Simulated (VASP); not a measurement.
# Cr (P6/mmm) in VASP: further runs, part 2 of 2

VASP 6.6.1. Earlier steps stand in the parts before.

### Step 3. Single point, RPBE (volume scaled by 1.08)

The input, INCAR:

```
  PREC = Accurate
  ENCUT = 520
  EDIFF = 1E-6
  ISMEAR = -1
  SIGMA = 0.1
  LREAL = F
  LASPH = T
  NELM = 100
  ALGO = Normal
  ISIF = 2
  LWAVE = F
  LCHARG = T
  GGA = RP
  LELF = T
  LVHAR = T
  NBANDS = 25
```

The input, KPOINTS:

```
Automatic mesh
0
Gamma
  10 10 15
```

The input, POSCAR:

```
Cr
1.0
    4.3728402346      0.0000000000      0.0000000000
   -2.1864201173      3.7869907299      0.0000000000
    0.0000000000      0.0000000000      2.3693848532
Cr
3
Direct
    1.0000000000      0.0000000000      0.0000000000
    0.3333333333      0.6666666667      0.5000000000
    0.6666666667      0.3333333333      0.5000000000
```

Potentials or basis: VASP PAW PBE potentials, release 64 (Cr_pv).

Launch:

```
$ cat potpaw_PBE.64/Cr_pv/POTCAR > POTCAR
$ mpirun -np 1 vasp_std > vasp.out
```

OUTCAR:

```text
PREC = Accurate
   ENCUT = 520
   EDIFF = 1E-6
   ISMEAR = -1
   LREAL = F
   LASPH = T
   NELM = 100
   ISIF = 2
   GGA = RP

 ion  position               nearest neighbor table
   1  0.000  0.000  0.000-   2 2.79   3 2.79   2 2.79   3 2.79   3 2.79   3 2.79   2 2.79   2 2.79
                             3 2.79   3 2.79   2 2.79   2 2.79
   2  0.333  0.667  0.500-   3 2.52   3 2.52   3 2.52   1 2.79   1 2.79   1 2.79   1 2.79   1 2.79
                             1 2.79
   3  0.667  0.333  0.500-   2 2.52   2 2.52   2 2.52   1 2.79   1 2.79   1 2.79   1 2.79   1 2.79
                             1 2.79

  LATTYP: Found a hexagonal cell.
 ALAT       =     4.3728402346
 C/A-ratio  =     0.5418411664

  Lattice vectors:

 A1 = (   4.3728402346,   0.0000000000,   0.0000000000)
 A2 = (  -2.1864201173,   3.7869907299,   0.0000000000)
 A3 = (   0.0000000000,   0.0000000000,   2.3693848532)

Analysis of symmetry for initial positions (statically):
=====================================================================
 Subroutine PRICEL returns:
 Original cell was already a primitive cell.

 Routine SETGRP: Setting up the symmetry group for a
 hexagonal supercell.
[... 163 lines left out ...]
  ext. energy  EPLUGINS =         0.00000000
  ---------------------------------------------------
  free energy    TOTEN  =       -25.88166201 eV

  energy without entropy =      -25.70956980  energy(sigma->0) =      -25.79561591

 E-fermi :   9.3592     XC(G=0): -12.8197

 val. band max:        9.3526993736   @ k =   0.2000   0.0000   0.4667
 cond. band min:       9.3593293749   @ k =   0.4000   0.1000   0.4667
 fundamental gap:      0.0066300013
 Fermi energy:         9.3591758694

 k-point     1 :       0.0000    0.0000    0.0000
  band No.  band energies     occupation
      1     -33.8165      2.00000
      2     -33.8165      2.00000
      3     -33.8111      2.00000
      4     -33.8111      2.00000
      5     -33.4174      2.00000
      6     -33.4174      2.00000
[... 661 lines left out ...]
     24      11.3052      0.00000
     25      11.3770      0.00000

 [... further k-points ...]
[... 5 lines left out ...]
  --------------------------------------------------------------------------------------
  -------------------------------------------------------------------------------------
  Total       -3.5464038     -3.5464038     -3.6932898      0.0000000      0.0000000      0.0000000
  in kB     -144.8122520   -144.8122520   -150.8101293      0.0000000      0.0000000      0.0000000
  external PRESSURE =    -146.8115444 kB  Pullay stress =       0.0000000 kB

 VOLUME and BASIS-vectors are now :
 -----------------------------------------------------------------------------
  energy-cutoff  :      520.00
  volume of cell :       39.24
      direct lattice vectors                 reciprocal lattice vectors
     4.372840235  0.000000000  0.000000000     0.228684321  0.132030954  0.000000000
    -2.186420117  3.786990730  0.000000000     0.000000000  0.264061909  0.000000000
     0.000000000  0.000000000  2.369384853     0.000000000  0.000000000  0.422050474

 POSITION                                       TOTAL-FORCE (eV/Angst)
 -----------------------------------------------------------------------------------
      0.00000      0.00000      0.00000         0.000000      0.000000     -0.000000
     -0.00000      2.52466      1.18469         0.000000     -0.000000      0.000000
      2.18642      1.26233      1.18469        -0.000000      0.000000     -0.000000
 -----------------------------------------------------------------------------------
    total drift:                                0.000000      0.000000     -0.000000

  FREE ENERGIE OF THE ION-ELECTRON SYSTEM (eV)
  ---------------------------------------------------
  free  energy   TOTEN  =       -25.8816620097 eV

  energy  without entropy=      -25.7095698011  energy(sigma->0) =      -25.79561591
```

OSZICAR:

```text
N       E                     dE             d eps       ncg     rms          rms(c)
DAV:   1     0.411036046876E+03    0.41104E+03   -0.20740E+04  5600   0.175E+03
DAV:   2    -0.120035348629E+02   -0.42304E+03   -0.41369E+03  5672   0.517E+02
DAV:   3    -0.299888484806E+02   -0.17985E+02   -0.17388E+02  6574   0.121E+02
DAV:   4    -0.304604140051E+02   -0.47157E+00   -0.46710E+00  6413   0.185E+01
DAV:   5    -0.304741721362E+02   -0.13758E-01   -0.13752E-01  7040   0.314E+00    0.187E+01
DAV:   6    -0.259629020274E+02    0.45113E+01   -0.30985E+01  6012   0.507E+01    0.353E+00
DAV:   7    -0.265323992381E+02   -0.56950E+00   -0.35556E+00  7382   0.195E+01    0.947E+00
DAV:   8    -0.258968909536E+02    0.63551E+00   -0.24946E+00  7210   0.109E+01    0.165E+00
DAV:   9    -0.258830735352E+02    0.13817E-01   -0.52015E-02  6181   0.215E+00    0.481E-01
DAV:  10    -0.258816755589E+02    0.13980E-02   -0.83019E-03  7523   0.975E-01    0.155E-01
DAV:  11    -0.258816868180E+02   -0.11259E-04   -0.45485E-04  6650   0.250E-01    0.794E-02
DAV:  12    -0.258816687454E+02    0.18073E-04   -0.14404E-04  6699   0.119E-01    0.258E-02
DAV:  13    -0.258816632946E+02    0.54508E-05   -0.25871E-05  6573   0.520E-02    0.682E-03
DAV:  14    -0.258816617881E+02    0.15065E-05   -0.18180E-06  3601   0.122E-02    0.124E-03
DAV:  15    -0.258816620097E+02   -0.22162E-06   -0.39556E-07  2896   0.664E-03
   1 F= -.25881662E+02 E0= -.25795616E+02  d E =-.172092E+00
```

Run time: 44 s. Hardware: 1 thread of Intel Xeon 6975P-C (Granite Rapids), shared host; peak memory 0.21 GiB.

What came out:

* Free energy: -25.8817 eV
* Pressure: -14.7 GPa
* Band gap on the k mesh: zero (band 18 reaches 9.63 eV, above the bottom of band 19 at 9.10 eV)

Levels at points of the mesh, in eV from the Fermi level:
```csv
k point,band 16,band 17,band 18,band 19,band 20,band 21
"(0.00, 0.00, 0.00)",-1.85,-1.59,-0.26,-0.26,1.16,1.16
"(0.50, 0.00, 0.00)",-1.57,-1.37,0.27,0.68,1.17,1.28
```

Caveat: the cell differs from its parent crystal (volume scaled by 1.08); the PAW data sets were made with another functional, which shifts forces and pressure a little; the run has no spin polarisation.

### Step 4. Single point, RPBE (volume scaled by 1.12)

The input, INCAR:

```
SYSTEM = Cr
ALGO = Normal ; EDIFF = 1E-6
ENCUT = 520 ; GGA = RP
ISIF = 2 ; ISMEAR = -1
LASPH = .TRUE. ; LCHARG = .FALSE.
LREAL = .FALSE. ; LWAVE = .FALSE.
NBANDS = 25 ; NELM = 60
PREC = Accurate ; SIGMA = 0.1
```

The input, KPOINTS:

```
k-points
0
G
  10 10 15
  0 0 0
```

The input, POSCAR:

```
Cr
1.0
    4.4261728108      0.0000000000      0.0000000000
   -2.2130864054      3.8331780957      0.0000000000
    0.0000000000      0.0000000000      2.3982826384
Cr
3
Direct
    1.0000000000      0.0000000000      0.0000000000
    0.3333333333      0.6666666667      0.5000000000
    0.6666666667      0.3333333333      0.5000000000
```

Launch:

```
$ cat potpaw_PBE.64/Cr_pv/POTCAR > POTCAR
$ mpirun -np 1 vasp_std > vasp.out
```

Wall time 42 s (1 thread of Intel Xeon 6975P-C (Granite Rapids), shared host); peak memory 0.21 GiB.

The run converged. Its results:

```yaml
Free_energy: -25.7250 eV
Pressure: -19.8 GPa
Band_gap_on_the_k_mesh: zero (band 18 reaches 9.14 eV, above the bottom of band 19 at 8.67 eV)
```

Stress tensor (GPa, compression positive):
```
-19.42   0.00   0.00
  0.00 -19.42   0.00
  0.00   0.00 -20.51
```

Levels at points of the mesh, in eV from the Fermi level:
| k point | band 16 | band 17 | band 18 | band 19 | band 20 | band 21 |
| --- | --- | --- | --- | --- | --- | --- |
| (0.00, 0.00, 0.00) | -1.77 | -1.52 | -0.24 | -0.24 | 1.11 | 1.11 |
| (0.50, 0.00, 0.00) | -1.50 | -1.30 | 0.24 | 0.65 | 1.11 | 1.22 |

Caveat: the cell differs from its parent crystal (volume scaled by 1.12); the PAW data sets were made with another functional, which shifts forces and pressure a little; the run has no spin polarisation. Spin polarisation is off, so any magnetic state and its effect on volume and gap are missing.

### Step 5. Single point, RPBE

This run uses another cell than the first one, of 12.11 Å³/atom, 0.962 times its volume.

The input, INCAR:

```
SYSTEM = Cr
  ALGO = Normal
  EDIFF = 1E-7
  ENCUT = 520
  GGA = RP
  ISIF = 2
  ISMEAR = -1
  LASPH = .TRUE.
  LCHARG = .FALSE.
  LREAL = .FALSE.
  LWAVE = .FALSE.
  NBANDS = 25
  NELM = 80
  PREC = Accurate
  SIGMA = 0.1
```

The input, KPOINTS:

```
k-points
0
G
  11 11 18
  0 0 0
```

The input, POSCAR:

```
Cr
1.0
    4.2620874708      0.0000000000      0.0000000000
   -2.1310437354      3.6910760229      0.0000000000
    0.0000000000      0.0000000000      2.3093744464
Cr
3
Direct
    1.0000000000      0.0000000000      0.0000000000
    0.3333333333      0.6666666667      0.5000000000
    0.6666666667      0.3333333333      0.5000000000
```

Launch:

```
$ cat potpaw_PBE.64/Cr_pv/POTCAR > POTCAR
$ mpirun -np 1 vasp_std > vasp.out
```

Wall time 66 s (1 thread of Intel Xeon 6975P-C (Granite Rapids), shared host); peak memory 0.22 GiB.

Results (log left out):

| Item | Value |
| --- | --- |
| Free energy | -26.0237 eV |
| Pressure | -0.2 GPa |
| Band gap on the k mesh | zero (band 18 reaches 10.73 eV, above the bottom of band 19 at 10.07 eV) |

Stress tensor (GPa, compression positive):
```
-0.31  0.00  0.00
 0.00 -0.31  0.00
 0.00  0.00 -0.05
```

Levels at points of the mesh, in eV from the Fermi level:
```csv
k point,band 15,band 16,band 17,band 18,band 19,band 20,band 21,band 22
"(0.00, 0.00, 0.00)",-2.02,-2.02,-1.75,-0.31,-0.31,1.27,1.27,1.32
"(0.00, 0.00, 0.50)",-1.68,-0.84,-0.84,0.06,0.06,1.50,1.50,1.89
```

Caveat: the PAW data sets were made with another functional, which shifts forces and pressure a little; the run has no spin polarisation. Spin polarisation is off, so any magnetic state and its effect on volume and gap are missing.

### Step 6. Summary

```csv
cell,k mesh,gap on the mesh (eV),pressure (GPa)
"a = 4.318, b = 4.318, c = 2.340 Å, angles 90.0, 90.0, 120.0°, 3 atoms",10 × 10 × 15,none,-8.2
"a = 4.373, b = 4.373, c = 2.369 Å, angles 90.0, 90.0, 120.0°, 3 atoms",10 × 10 × 15,none,-14.7
"a = 4.426, b = 4.426, c = 2.398 Å, angles 90.0, 90.0, 120.0°, 3 atoms",10 × 10 × 15,none,-19.8
"a = 4.262, b = 4.262, c = 2.309 Å, angles 90.0, 90.0, 120.0°, 3 atoms",11 × 11 × 18,none,-0.2
```

Alike in all rows: task single point; level RPBE; potentials or basis VASP PAW PBE potentials, release 64 (Cr_pv); no spin polarisation; cutoff (eV) 520; smearing fermi-dirac 0.1 eV.

Caveats: the PAW data sets were made with another functional, which shifts forces and pressure a little; the run has no spin polarisation.

Absolute energies hang on the potentials; compare differences alone.
